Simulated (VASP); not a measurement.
# LiF (Fm-3m) in VASP: single point with PBE+D3(BJ)

Aim: the single point of LiF with PBE+D3(BJ).

All numbers are computed with VASP 6.6.1; they aren't measurements. Logs are shortened: lines on timing, memory, paths and dates and some standing lists are left out, and cuts for length are marked.

## Step 1: The cell of the first run

The structure is cubic, space group Fm-3m (No. 225). The conventional cell has a = 4.028 Å, b = 4.028 Å, c = 4.028 Å, α = 90.00°, β = 90.00°, γ = 90.00°. Li (site symmetry m-3m) has 6 F at 2.01 Å within 2.7 Å. F (site symmetry m-3m) has 6 Li at 2.01 Å within 2.7 Å.

## Step 2: Single point, PBE+D3(BJ)

Contents of INCAR:

```
PREC = Accurate
ENCUT = 750
EDIFF = 1E-6
ISMEAR = 1
SIGMA = 0.01
LREAL = False
LASPH = True
NELM = 120
ALGO = Normal
ISIF = 2
LWAVE = False
LCHARG = False
GGA = PE
IVDW = 12
NBANDS = 24
GGA_COMPAT = False
```

Contents of KPOINTS:

```
Automatic mesh
0
Gamma
  6 6 6
```

Contents of POSCAR:

```
LiF
1.0
    0.0000000000      2.0140000000      2.0140000000
    2.0140000000      0.0000000000      2.0140000000
    6.0420000000      6.0420000000      0.0000000000
Li F
3 3
Direct
    0.0000000000      0.0000000000      0.0000000000
    0.0000000000      0.0000000000      0.3333333333
    0.0000000000      0.0000000000      0.6666666667
    0.5000000000      0.5000000000      0.1666666667
    0.5000000000      0.5000000000      0.5000000000
    0.5000000000      0.5000000000      0.8333333333
```

Potentials or basis: VASP PAW PBE potentials, release 64 (Li_sv, F).

Started as:

```
> cat potpaw_PBE.64/Li_sv/POTCAR potpaw_PBE.64/F/POTCAR > POTCAR
> mpirun -np 1 vasp_std > vasp.out
```

OUTCAR:

```text
PREC = Accurate
   ENCUT = 750
   EDIFF = 1E-6
   ISMEAR = 1
   LREAL = False
   LASPH = True
   NELM = 120
   ISIF = 2
   GGA = PE
   IVDW = 12
 IVDW          = 12

 ion  position               nearest neighbor table
   1  0.000  0.000  0.000-   6 2.01   4 2.01   6 2.01   4 2.01   6 2.01   4 2.01
   2  0.000  0.000  0.333-   4 2.01   4 2.01   4 2.01   5 2.01   5 2.01   5 2.01
   3  0.000  0.000  0.667-   6 2.01   6 2.01   5 2.01   6 2.01   5 2.01   5 2.01
   4  0.500  0.500  0.167-   2 2.01   2 2.01   1 2.01   2 2.01   1 2.01   1 2.01
   5  0.500  0.500  0.500-   2 2.01   3 2.01   3 2.01   2 2.01   3 2.01   2 2.01
   6  0.500  0.500  0.833-   3 2.01   3 2.01   3 2.01   1 2.01   1 2.01   1 2.01

  LATTYP: Found a hexagonal cell.
 ALAT       =     2.8482261146
 C/A-ratio  =     2.4494897428

  Lattice vectors:

 A1 = (   0.0000000000,  -2.0140000000,  -2.0140000000)
 A2 = (  -2.0140000000,   2.0140000000,   0.0000000000)
 A3 = (   4.0280000000,   4.0280000000,  -4.0280000000)

Analysis of symmetry for initial positions (statically):
=====================================================================
 Subroutine PRICEL returns following result:

  LATTYP: Found a face centered cubic cell.
 ALAT       =     4.0280000000

  Lattice vectors:

 A1 = (   0.0000000000,   2.0140000000,   2.0140000000)
 A2 = (   2.0140000000,   0.0000000000,   2.0140000000)
 A3 = (   2.0139999998,   2.0139999998,   0.0000000000)

   3 primitive cells build up your supercell.

 Routine SETGRP: Setting up the symmetry group for a
 hexagonal supercell.

 Subroutine GETGRP returns: Found 12 space group operations
 (whereof 12 operations were pure point group operations)
 out of a pool of 24 trial point group operations.

The static configuration has the point symmetry D_3d.

Analysis of symmetry for dynamics (positions and initial velocities):
=====================================================================
 Subroutine PRICEL returns following result:

  LATTYP: Found a face centered cubic cell.
 ALAT       =     4.0280000000

  Lattice vectors:

 A1 = (   0.0000000000,   2.0140000000,   2.0140000000)
 A2 = (   2.0140000000,   0.0000000000,   2.0140000000)
 A3 = (   2.0139999998,   2.0139999998,   0.0000000000)

   3 primitive cells build up your supercell.

 Routine SETGRP: Setting up the symmetry group for a
 hexagonal supercell.

[... 103 lines left out ...]
   NELM   =    120;   NELMIN=  2; NELMDL= -5     # of ELM steps
   EDIFF  = 0.1E-05   stopping-criterion for ELM
   LREAL  =      F    real-space projection
   EDIFFG = 0.1E-04   stopping-criterion for IOM
   NSW    =      0    number of steps for IOM
   IBRION =     -1    ionic relax: 0-MD 1-quasi-New 2-CG
   NFREE  =      0    steps in history (QN), initial steepest desc. (CG)
   ISIF   =      2    stress and relaxation
   ISYM   =      2    0-nonsym 1-usesym 2-fastsym
   POTIM  = 0.5000    time-step for ionic-motion
   TEBEG  =    0.0;   TEEND  =   0.0 temperature during run
   PSTRESS=    0.0 pullay stress
   NELECT =      30.0000    total number of electrons
   NUPDOWN=      -1.0000    fix difference up-down
   EMIN   =  10.00;   EMAX   =-10.00  energy-range for DOS
   EFERMI =   0.00;   METHOD = LEGACY
   ISMEAR =     1;   SIGMA  =   0.01  broadening in eV -4-tet -1-fermi 0-gaus
   EFERMI_NEDOS =   21; number of points for ismear=-14 and -15
   IALGO  =     38    algorithm
   IMIX   =      4    mixing-type and parameters
     AMIX     =   0.40;   BMIX     =  1.00
     AMIX_MAG =   1.60;   BMIX_MAG =  1.00
  volume/ion in A,a.u.               =       8.17        55.13
  Fermi-wavevector in a.u.,A,eV,Ry     =   1.389970  2.626662 26.286674  1.932016
  Thomas-Fermi vector in A             =   2.513950
   LORBIT       =      0    0 simple, 1 ext, 2 COOP (PROOUT), +10 PAW based schemes
   GGA     = PE    functional components
   LHFCALC =     F    Hartree Fock is set to
   AEXX    =    0.0000 exact exchange contribution
   IVDW    =    12    specifies the selected vdW correction
   LEPSILON=     F    determine dielectric tensor
   LRPA    =     F    only Hartree local field effects (RPA)
 non-spin polarized calculation
 Methfessel and Paxton  Order N= 1 SIGMA  =   0.01
  energy-cutoff  :      750.00
  volume of cell :       49.02
 maximum number of plane-waves:      2324
 NGX is ok and might be reduce to    28

 number of electron      30.0000004 magnetization

 Free energy of the ion-electron system (eV)
  ---------------------------------------------------
  ext. energy  EPLUGINS =         0.00000000
  ---------------------------------------------------
  free energy    TOTEN  =       -28.92778581 eV

  energy without entropy =      -28.92778581  energy(sigma->0) =      -28.92778581

 E-fermi :  -0.9268     XC(G=0):  -9.9846

 val. band max:       -1.0288839945   @ k =   0.0000   0.0000   0.0000
 cond. band min:       8.0486950988   @ k =   0.0000   0.0000   0.0000
 fundamental gap:      9.0775790933
 Fermi energy:        -0.9268150031

 k-point     1 :       0.0000    0.0000    0.0000
  band No.  band energies     occupation
      1     -41.9345      2.00000
      2     -41.8908      2.00000
      3     -41.8908      2.00000
      4     -21.0008      2.00000
      5     -20.6803      2.00000
      6     -20.6803      2.00000
[... 637 lines left out ...]
     23      17.5043      0.00000
     24      18.0226      0.00000

 [... further k-points ...]

------------------------ aborting loop because EDIFF is reached ----------------------------------------

 Edisp (eV)   -1.07029

 E8    (eV) :    -0.3926

  FORCE on cell =-STRESS in cart. coord.  units (eV):
  Direction    XX          YY          ZZ          XY          YZ          ZX
  --------------------------------------------------------------------------------------
  -------------------------------------------------------------------------------------
  Total      -0.68352    -0.68352    -0.68352     0.00013    -0.00013    -0.00013
  in kB     -22.34255   -22.34255   -22.34255     0.00438    -0.00438    -0.00438
  external pressure =      -22.34 kB  Pullay stress =        0.00 kB

 VOLUME and BASIS-vectors are now :
 -----------------------------------------------------------------------------
  energy-cutoff  :      750.00
  volume of cell :       49.02
      direct lattice vectors                 reciprocal lattice vectors
     0.000000000  2.014000000  2.014000000    -0.248262165  0.248262165  0.248262165
     2.014000000  0.000000000  2.014000000     0.248262165 -0.248262165  0.248262165
     6.042000000  6.042000000  0.000000000     0.082754055  0.082754055 -0.082754055

 POSITION                                       TOTAL-FORCE (eV/Angst)
 -----------------------------------------------------------------------------------
      0.00000      0.00000      0.00000         0.000000      0.000000     -0.000000
      2.01400      2.01400      0.00000         0.000000      0.000000     -0.000000
      4.02800      4.02800      0.00000         0.000000      0.000000     -0.000000
      2.01400      2.01400      2.01400         0.000000      0.000000     -0.000000
      4.02800      4.02800      2.01400        -0.000000     -0.000000      0.000000
      6.04200      6.04200      2.01400        -0.000000     -0.000000      0.000000
 -----------------------------------------------------------------------------------
    total drift:                                0.000000     -0.000000      0.000000

  FREE ENERGIE OF THE ION-ELECTRON SYSTEM (eV)
  ---------------------------------------------------
  free  energy   TOTEN  =       -29.9980805302 eV

  energy  without entropy=      -29.9980805302  energy(sigma->0) =      -29.99808053
```

Run time: 93 s. Hardware: 1 thread of Intel Xeon (Emerald Rapids), shared host; peak memory 0.26 GiB.

What came out:

- Free energy: -29.9981 eV
- Pressure: -2.2 GPa
- Band gap on the k mesh: 9.08 eV
- Dispersion energy per atom: -0.178 eV

Caveat: the k points lie up to 0.42 Å⁻¹ apart; three body term missing.
